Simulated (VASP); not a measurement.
# NiO2 (P-3m1) in VASP: a series of runs

The runs below take NiO2 through single point, with PBEsol.

Program: VASP 6.6.1. These are calculated values, not measurements. Logs are shortened: lines on timing, memory, paths and dates and some standing lists are left out, and cuts for length are marked.

### 1 The cell of the first run

The structure is trigonal, space group P-3m1 (No. 164). The conventional cell has a = 2.803 Å, b = 2.803 Å, c = 4.906 Å, α = 90.00°, β = 90.00°, γ = 120.00°. Ni (site symmetry -3m) has 6 O at 1.75 Å within 2.3 Å. Within 2.3 Å of O (site symmetry 3m) lie 3 Ni at 1.75 Å and 3 O at 2.11 Å.

### 2 Single point, PBEsol

File INCAR:

```
SYSTEM = NiO2
PREC     = Accurate       ! precision mode
ENCUT    = 700            ! plane-wave cutoff, eV
EDIFF    = 1E-6           ! SCF threshold, eV
ISMEAR   = 0              ! smearing method
SIGMA    = 0.05           ! smearing width, eV
LREAL    = .False.        ! projectors in reciprocal space
LASPH    = .True.         ! aspherical terms in the spheres
NELM     = 120            ! most SCF steps
ALGO     = Normal         ! electronic algorithm
ISIF     = 2              ! what is computed and relaxed
LWAVE    = .False.        ! write WAVECAR
LCHARG   = .False.        ! write CHGCAR
GGA      = PS             ! functional
NBANDS   = 22             ! bands
GGA_COMPAT= .False.
```

File KPOINTS:

```
Automatic mesh
0
Gamma
  12 12 6
  0 0 0
```

File POSCAR:

```
NiO2
1.0
    2.8028105550      0.0000000000      0.0000000000
   -1.4014052775      2.4273051426      0.0000000000
    0.0000000000      0.0000000000      4.9060395955
Ni O
1 2
Direct
    0.0000000000      0.0000000000      0.5000000000
    0.6666666667      0.3333333333      0.6373845568
    0.3333333333      0.6666666667      0.3626154432
```

Potentials or basis: VASP PAW PBE potentials, release 64 (Ni_sv_GW, O).

The run is started by

```bash
> cat potpaw_PBE.64/Ni_sv_GW/POTCAR potpaw_PBE.64/O/POTCAR > POTCAR
> mpirun -np 1 vasp_std > vasp.out
```

OUTCAR:

```text
SYSTEM = NiO2
   PREC = Accurate
   ENCUT = 700
   EDIFF = 1E-6
   ISMEAR = 0
   LREAL = .False.
   LASPH = .True.
   NELM = 120
   ISIF = 2
   GGA = PS

 ion  position               nearest neighbor table
   1  0.000  0.000  0.500-   2 1.75   3 1.75   3 1.75   2 1.75   2 1.75   3 1.75
   2  0.667  0.333  0.637-   1 1.75   1 1.75   1 1.75
   3  0.333  0.667  0.363-   1 1.75   1 1.75   1 1.75

  LATTYP: Found a hexagonal cell.
 ALAT       =     2.8028105550
 C/A-ratio  =     1.7504000000

  Lattice vectors:

 A1 = (   2.8028105550,   0.0000000000,   0.0000000000)
 A2 = (  -1.4014052775,   2.4273051426,   0.0000000000)
 A3 = (   0.0000000000,   0.0000000000,   4.9060395955)

Analysis of symmetry for initial positions (statically):
=====================================================================
 Subroutine PRICEL returns:
 Original cell was already a primitive cell.

 Routine SETGRP: Setting up the symmetry group for a
 hexagonal supercell.

 Subroutine GETGRP returns: Found 12 space group operations
 (whereof 12 operations were pure point group operations)
 out of a pool of 24 trial point group operations.

The static configuration has the point symmetry D_3d.

Analysis of symmetry for dynamics (positions and initial velocities):
=====================================================================
 Subroutine PRICEL returns:
 Original cell was already a primitive cell.

 Routine SETGRP: Setting up the symmetry group for a
 hexagonal supercell.

 Subroutine GETGRP returns: Found 12 space group operations
 (whereof 12 operations were pure point group operations)
 out of a pool of 24 trial point group operations.

The dynamic configuration has the point symmetry D_3d.

 Subroutine INISYM returns: Found 12 space group operations
 (whereof 12 operations are pure point group operations),
 and found     1 'primitive' translations

----------------------------------------------------------------------------------------

                                     Primitive cell

  volume of cell :      33.3771

  direct lattice vectors                    reciprocal lattice vectors
     2.802810555  0.000000000  0.000000000     0.356784727  0.205989758  0.000000000
    -1.401405278  2.427305143  0.000000000     0.000000000  0.411979517  0.000000000
     0.000000000  0.000000000  4.906039596     0.000000000  0.000000000  0.203830397

  length of vectors
[... 75 lines left out ...]
   PREC   = accura    normal or accurate (medium, high low for compatibility)
   ISTART =      0    job   : 0-new  1-cont  2-samecut
   ICHARG =      2    charge: 1-file 2-atom 10-const
   ISPIN  =      1    spin polarized calculation?
   LNONCOLLINEAR =      F non collinear calculations
   LSORBIT =      F    spin-orbit coupling
   LASPH  =      T    aspherical Exc in radial PAW
   ENCUT  =  700.0 eV  51.45 Ry    7.17 a.u.   6.05  6.05 10.58*2*pi/ulx,y,z
   NELM   =    120;   NELMIN=  2; NELMDL= -5     # of ELM steps
   EDIFF  = 0.1E-05   stopping-criterion for ELM
   LREAL  =      F    real-space projection
   EDIFFG = 0.1E-04   stopping-criterion for IOM
   NSW    =      0    number of steps for IOM
   IBRION =     -1    ionic relax: 0-MD 1-quasi-New 2-CG
   NFREE  =      0    steps in history (QN), initial steepest desc. (CG)
   ISIF   =      2    stress and relaxation
   ISYM   =      2    0-nonsym 1-usesym 2-fastsym
   POTIM  = 0.5000    time-step for ionic-motion
   TEBEG  =    0.0;   TEEND  =   0.0 temperature during run
   PSTRESS=    0.0 pullay stress
   NELECT =      30.0000    total number of electrons
   NUPDOWN=      -1.0000    fix difference up-down
   EMIN   =  10.00;   EMAX   =-10.00  energy-range for DOS
   EFERMI =   0.00;   METHOD = LEGACY
   ISMEAR =     0;   SIGMA  =   0.05  broadening in eV -4-tet -1-fermi 0-gaus
   EFERMI_NEDOS =   21; number of points for ismear=-14 and -15
   IALGO  =     38    algorithm
   IMIX   =      4    mixing-type and parameters
     AMIX     =   0.40;   BMIX     =  1.00
     AMIX_MAG =   1.60;   BMIX_MAG =  1.00
  volume/ion in A,a.u.               =      11.13        75.08
  Fermi-wavevector in a.u.,A,eV,Ry     =   1.579909  2.985596 33.961690  2.496114
  Thomas-Fermi vector in A             =   2.680217
   LORBIT       =      0    0 simple, 1 ext, 2 COOP (PROOUT), +10 PAW based schemes
   GGA     = PS    functional components
   LHFCALC =     F    Hartree Fock is set to
   AEXX    =    0.0000 exact exchange contribution
   IVDW    =     0    specifies the selected vdW correction
   LEPSILON=     F    determine dielectric tensor
   LRPA    =     F    only Hartree local field effects (RPA)
 non-spin polarized calculation
 Gauss-broadening in eV      SIGMA  =   0.05
  energy-cutoff  :      700.00
  volume of cell :       33.38
 maximum number of plane-waves:      1422
   NGX = 13   NGY = 13   NGZ = 21

 number of electron      29.9999994 magnetization

 Free energy of the ion-electron system (eV)
  ---------------------------------------------------
  ext. energy  EPLUGINS =         0.00000000
  ---------------------------------------------------
  free energy    TOTEN  =       -18.42975254 eV

  energy without entropy =      -18.42975254  energy(sigma->0) =      -18.42975254

 E-fermi :   2.8873     XC(G=0): -10.2555

 val. band max:        2.3166844007   @ k =   0.0000   0.0000   0.5000
 cond. band min:       3.1171899187   @ k =   0.3333   0.0000   0.3333
 fundamental gap:      0.8005055180
 Fermi energy:         2.8873054840

 k-point     1 :       0.0000    0.0000    0.0000
  band No.  band energies     occupation
      1    -102.3822      2.00000
      2     -63.1792      2.00000
      3     -63.1792      2.00000
      4     -62.3219      2.00000
      5     -19.8507      2.00000
      6     -14.9001      2.00000
[... 589 lines left out ...]
     21      19.3241      0.00000
     22      21.8172      0.00000

 [... further k-points ...]
[... 5 lines left out ...]
  --------------------------------------------------------------------------------------
  -------------------------------------------------------------------------------------
  Total        9.6023453      9.6023453      7.4908416     -0.0000000      0.0000000      0.0000000
  in kB      460.9339870    460.9339870    359.5771027     -0.0000000      0.0000000      0.0000000
  external PRESSURE =     427.1483589 kB  Pullay stress =       0.0000000 kB

 VOLUME and BASIS-vectors are now :
 -----------------------------------------------------------------------------
  energy-cutoff  :      700.00
  volume of cell :       33.38
      direct lattice vectors                 reciprocal lattice vectors
     2.802810555  0.000000000  0.000000000     0.356784727  0.205989758  0.000000000
    -1.401405278  2.427305143  0.000000000     0.000000000  0.411979517  0.000000000
     0.000000000  0.000000000  4.906039596     0.000000000  0.000000000  0.203830397

 POSITION                                       TOTAL-FORCE (eV/Angst)
 -----------------------------------------------------------------------------------
      0.00000      0.00000      2.45302        -0.000000      0.000000      0.000000
      1.40141      0.80910      3.12703         0.000000      0.000000      5.564923
     -0.00000      1.61820      1.77901         0.000000      0.000000     -5.564923
 -----------------------------------------------------------------------------------
    total drift:                                0.000000      0.000000      0.000000

  FREE ENERGIE OF THE ION-ELECTRON SYSTEM (eV)
  ---------------------------------------------------
  free  energy   TOTEN  =       -18.4297525380 eV

  energy  without entropy=      -18.4297525380  energy(sigma->0) =      -18.42975254
```

Run time: 58 s. Hardware: 1 thread of AMD EPYC 9R45 (Zen 5), shared host; peak memory 0.24 GiB.

Results:

| Quantity | Value |
| --- | --- |
| Free energy | -18.4298 eV |
| Pressure | 42.7 GPa |
| Largest force | 5.565 eV/Å |
| Band gap on the k mesh | 0.80 eV (least direct gap 1.27 eV) |

Forces in eV/Å, atoms in the order of the input:
```
Ni   0.000  0.000  0.000
O    0.000  0.000  5.565
O    0.000  0.000 -5.565
```

Stress tensor (GPa, compression positive):
```
46.09  0.00  0.00
 0.00 46.09  0.00
 0.00  0.00 35.96
```

Caveat: the stress differs along the axes, from 36 to 46 GPa; the PAW data sets were made with another functional, which shifts forces and pressure a little; the run has no spin polarisation. Spin polarisation is off, so any magnetic state and its effect on volume and gap are missing.

### 3 Single point, PBEsol

This run uses another cell than the first one, of the same volume but with other edges.

File INCAR:

```
SYSTEM = NiO2
PREC = Accurate ; ENCUT = 700
EDIFF = 1E-6 ; ISMEAR = 0
SIGMA = 0.05 ; LREAL = .FALSE.
LASPH = .TRUE. ; NELM = 120
ALGO = Normal ; ISIF = 2
LWAVE = .FALSE. ; LCHARG = .FALSE.
GGA = PS ; NBANDS = 22
GGA_COMPAT = .FALSE.
```

File KPOINTS:

```
regular mesh
0
G
  12 12 6
  0 0 0
```

File POSCAR:

```
NiO2
1.0
    2.7134934025      0.0000000000      0.0000000000
   -1.3567467013      2.3499542196      0.0000000000
    0.0000000000      0.0000000000      5.2343287735
Ni O
1 2
Direct
    0.0000000000      0.0000000000      0.5000000000
    0.6666666667      0.3333333333      0.6625222406
    0.3333333333      0.6666666667      0.3374777594
```

Potentials or basis: VASP PAW PBE potentials, release 64 (Ni_sv_GW, O).

The run is started by

```bash
> cat potpaw_PBE.64/Ni_sv_GW/POTCAR potpaw_PBE.64/O/POTCAR > POTCAR
> mpirun -np 1 vasp_std > vasp.out
```

Run time: 43 s. Hardware: 1 thread of Intel Xeon 6975P-C (Granite Rapids), shared host; peak memory 0.26 GiB.

It converged, with:

```
Free energy            : -19.4135 eV
Pressure               : 26.4 GPa
Largest force          : 2.723 eV/Å
Band gap on the k mesh : 1.26 eV (least direct gap 1.67 eV)
```

Forces on the atoms (eV/Å):
```
Ni   0.000  0.000  0.000
O    0.000  0.000  2.723
O    0.000  0.000 -2.723
```

Stress tensor (GPa, compression positive):
```
29.03  0.00  0.00
 0.00 29.03  0.00
 0.00  0.00 21.06
```

Levels at points of the mesh, in eV from the valence-band top:
| k point | band 12 | band 13 | band 14 | band 15 | band 16 | band 17 | band 18 | band 19 |
| --- | --- | --- | --- | --- | --- | --- | --- | --- |
| (0.00, 0.00, 0.00) | -1.62 | -1.47 | -1.47 | -0.17 | 2.70 | 2.70 | 7.49 | 11.39 |
| (0.50, 0.00, 0.00) | -2.19 | -2.17 | -2.00 | -1.16 | 1.82 | 2.58 | 12.78 | 13.01 |
| (0.00, 0.00, 0.50) | -2.10 | -1.48 | -1.48 | -0.02 | 2.71 | 2.71 | 8.74 | 10.46 |
| (0.50, 0.00, 0.50) | -2.19 | -2.02 | -2.00 | -1.20 | 1.82 | 2.57 | 11.96 | 13.07 |

Caveat: the stress differs along the axes, from 21 to 29 GPa; the PAW data sets were made with another functional, which shifts forces and pressure a little; the run has no spin polarisation. Spin polarisation is off, so any magnetic state and its effect on volume and gap are missing.

(Part 1 of 2 ends here.)
